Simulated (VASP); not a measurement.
Here is a VASP 6.6.1 calculation.

File POSCAR:

```
Sb
1.0
    2.1102243954      1.2183386227      3.6812845966
   -2.1102243954      1.2183386227      3.6812845966
    0.0000000000     -2.4366772455      3.6812845966
Sb
2
Direct
    0.7665100000      0.7665100000      0.7665100000
    0.2334900000      0.2334900000      0.2334900000
```

Contents of INCAR.step1:

```
SYSTEM = Sb
PREC = Accurate ; ENCUT = 520
EDIFF = 1E-5 ; ISMEAR = -1
SIGMA = 0.05 ; LREAL = .FALSE.
LASPH = .TRUE. ; NELM = 60
ALGO = Normal ; ISIF = 2
LWAVE = .TRUE. ; GGA = PE
NBANDS = 12
```

File INCAR.step2:

```
SYSTEM = Sb
PREC = Accurate ; ENCUT = 520
EDIFF = 1E-6 ; ISMEAR = -1
SIGMA = 0.05 ; LREAL = .FALSE.
LASPH = .TRUE. ; NELM = 60
ALGO = Normal ; ISIF = 2
LWAVE = .FALSE. ; LCHARG = .TRUE.
GGA = B5 ; LHFCALC = .TRUE.
AEXX = 0.5 ; ALDAX = 0.5
AGGAX = 0.5 ; AGGAC = 1.0
ALDAC = 0.0 ; PRECFOCK = Normal
LELF = .TRUE. ; LVHAR = .TRUE.
ISTART = 1 ; NBANDS = 12
```

File KPOINTS:

```
regular mesh
0
G
  4 4 4
  0 0 0
```

Potentials or basis: VASP PAW PBE potentials, release 64 (Sb).

Command:

```sh
$ cat potpaw_PBE.64/Sb/POTCAR > POTCAR
$ cp INCAR.step1 INCAR
$ mpirun -np 1 vasp_std > vasp.out
$ cp INCAR.step2 INCAR
$ mpirun -np 1 vasp_std > vasp.out
```

Question: What does it give for the band gap on the k mesh?

Answer: 1.46 eV.

Question: Estimate the pressure.

Answer: 3.5 GPa.

Question: Estimate the largest force.

Answer: 0.884 eV/Å.

Forces on the atoms (eV/Å):
```
Sb   0.000  0.000  0.884
Sb   0.000  0.000 -0.884
```

Caveat: the k points lie up to 0.45 Å⁻¹ apart; the PAW data sets were made with another functional, which shifts forces and pressure a little; spin-orbit coupling is left out, which moves the levels of the heavy elements. A k mesh can miss the band edges.

The BHLYP single point behind this (2 atoms in its input) took 7.1 min on one MPI rank of AMD EPYC 9R45 (Zen 5). The host was shared, so the time is rough.
